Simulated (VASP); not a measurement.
A run of VASP 6.6.1:

The input INCAR:

```
SYSTEM = NaSr2
ALGO     = Normal         ! electronic algorithm
EDIFF    = 1E-7           ! SCF threshold, eV
EDIFFG   = -0.08          ! ionic threshold
ENCUT    = 500            ! plane-wave cutoff, eV
GGA      = PE             ! functional
GGA_COMPAT= .False.      
IBRION   = 2              ! ionic algorithm
ISIF     = 3              ! what is computed and relaxed
ISMEAR   = 0              ! smearing method
LASPH    = .True.         ! aspherical terms in the spheres
LCHARG   = .False.        ! write CHGCAR
LREAL    = .False.        ! projectors in reciprocal space
LWAVE    = .False.        ! write WAVECAR
NELM     = 120            ! most SCF steps
NELMIN   = 4            
NSW      = 36             ! ionic steps
PREC     = Accurate       ! precision mode
SIGMA    = 0.2            ! smearing width, eV
```

KPOINTS

```
k-points
0
Gamma
  5 5 5
  0 0 0
```

POSCAR

```
NaSr2
1.0
   -2.6569482500      2.6569482500      2.8797045800
    2.6569482500     -2.6569482500      2.8797045800
    2.6569482500      2.6569482500     -2.8797045800
Na Sr
1 2
Direct
    0.5000000000      0.5000000000      0.0000000000
    0.5000000000      0.0000000000      0.5000000000
    0.0000000000      0.5000000000      0.5000000000
```

Potentials or basis: VASP PAW PBE potentials, release 64 (Na_pv, Sr_sv).

The run is started by

```sh
$ cat potpaw_PBE.64/Na_pv/POTCAR potpaw_PBE.64/Sr_sv/POTCAR > POTCAR
$ mpirun -np 1 vasp_std > vasp.out
```

Hardware: 1 thread of Intel Xeon 8481C, with other jobs on the host.

Task: How long does it take, and how much memory?

Result: Wall time 3.3 min on 1 thread of Intel Xeon 8481C, with other jobs on the host, peak memory 0.22 GiB. Counts: scf iterations 102, k points 18, ion steps 8.
